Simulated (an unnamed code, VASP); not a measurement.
P: VASP beside the unnamed code

POSCAR

```
P
1.0
    1.7257251780      0.9963478961      3.1296800121
   -1.7257251780      0.9963478961      3.1296800121
    0.0000000000     -1.9926957921      3.1296800121
P
2
Direct
    0.7729197500      0.7729197500      0.7729197500
    0.2270802500      0.2270802500      0.2270802500
```

INCAR.step1

```
SYSTEM = P
PREC = Accurate
ENCUT = 520
EDIFF = 1E-5
ISMEAR = -1
SIGMA = 0.05
LREAL = .False.
LASPH = .True.
NELM = 100
ALGO = Normal
ISIF = 2
LWAVE = .True.
LCHARG = .False.
NBANDS = 12
GGA = PE
```

The input INCAR.step2:

```
SYSTEM = P
PREC = Accurate
ENCUT = 520
EDIFF = 1E-6
ISMEAR = -1
SIGMA = 0.05
LREAL = .False.
LASPH = .True.
NELM = 100
ALGO = Normal
ISIF = 2
LWAVE = .False.
LCHARG = .False.
GGA = PE
LHFCALC = .True.
AEXX = 0.2
HFSCREEN = 0.2
PRECFOCK = Normal
NBANDS = 12
ISTART = 1
```

KPOINTS

```
regular mesh
0
Gamma
  5 5 5
  0 0 0
```

File input.yaml:

```yaml
crystal:
  lattice:
    - [1.725725178, 0.9963478961, 3.1296800121]
    - [-1.725725178, 0.9963478961, 3.1296800121]
    - [0.0, -1.9926957921, 3.1296800121]
  atoms:
    - { symbol: P, position: [0.77291975, 0.77291975, 0.77291975] }
    - { symbol: P, position: [0.22708025, 0.22708025, 0.22708025] }
hamiltonian:
  xc: { exchange: pbe, correlation: pbe, exx: { coeff: 0.2, omega: 0.2 } }
  pseudopotentials: { kind: paw }
kpoints:
  mp_grid: { grid: [5, 5, 5] }
scf:
  occupations: { method: fermi_dirac, width: 0.05 }
output:
  forces: true
  stress: true
  eigenvalues: true
```

Alike in both runs: task single point; functional PBE-based screened hybrid with a share of 0.2 of exact exchange and HFSCREEN = 0.2; k mesh 5 × 5 × 5; occupations fermi-dirac, width 0.05 eV; no spin polarisation.

```csv
,VASP,unnamed code
version,VASP 6.6.1,unnamed code
potentials or method,"VASP PAW PBE potentials, release 64 (P)",unnamed-code PAW
plane-wave cutoff (eV),520,420
valence electrons in the cell,10,10
```

```csv
,VASP,unnamed code,unnamed code less VASP
gap on the k mesh at the Fermi level (eV),none,none,-
pressure (GPa),-0.8,-0.2,+0.61
"traceless stress, the component that is largest in VASP (GPa)",-0.19,-0.36,-0.166
rms of the force components (eV/Å),0.117,0.077,-0.0404
```

VASP's potentials were made for PBE, not for PBE-based screened hybrid. Atom by atom the forces differ by 0.040 eV/Å (rms over components). A gap of «none» marks a metal or a gap that the smearing closes.

The k mesh is coarse, so the values compare programs but aren't converged.

Time and hardware:

- unnamed code: 37 s of wall time on 1 NVIDIA H100 GPU, with 2 threads of an AMD EPYC 7R13 (Zen 3).

Each time is that of a single run on a host shared with other jobs, which can slow it. A run may also have computed things that aren't shown. The unnamed code was a development build. These times show the scale of the cost.
